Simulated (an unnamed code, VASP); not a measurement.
## CrCuO2 in VASP and in the unnamed code

```
Cu O Cr
1.0
     1.48670    0.85835    5.70000
    -1.48670    0.85835    5.70000
     0.00000   -1.71669    5.70000
Cu O Cr
1 2 1
Direct
  0.00000 0.00000 0.00000
  0.10792 0.10792 0.10792
  0.89208 0.89208 0.89208
  0.50000 0.50000 0.50000
```

Alike in both runs: task single point; functional PBE; k mesh 8 × 8 × 8; occupations fermi-dirac, width 0.02 eV; collinear spin; Hubbard terms Cr d U = 5.8 eV, Cu d U = 6.7 eV.

|  | VASP | unnamed code |
| --- | --- | --- |
| version | VASP 6.6.1 | unnamed code |
| potentials or method | VASP PAW PBE potentials, release 64 (Cu, O, Cr_pv) | PAW, plane waves, scalar-relativistic |
| plane-wave cutoff (eV) | 600 | 420 |
| valence electrons in the cell | 35 | 45 |

|  | VASP | unnamed code | unnamed code less VASP |
| --- | --- | --- | --- |
| pressure (GPa) | 10.8 | 10.8 | -0.03 |
| traceless stress, the component that is largest in VASP (GPa) | -3.87 | 2.07 | +5.946 |
| rms of the force components (eV/Å) | 0.305 | 0.084 | -0.2210 |
| net moment per atom (μB) | 0.75 | 0.75 | 0.000 |
| size of the moment on the site where the two differ most (μB) | 3.01 | 2.52 | -0.485 |

Site moments also hang on the region over which each program counts them. The programs project onto different local orbitals, so the same U acts differently, and such runs can settle in different states. Atom by atom the forces differ by 0.388 eV/Å (rms over components). VASP's potentials hold 35 valence electrons a cell and the unnamed code's 45, so a difference there can come from the potentials and not from the codes. The unnamed code's warnings: no starting moments.
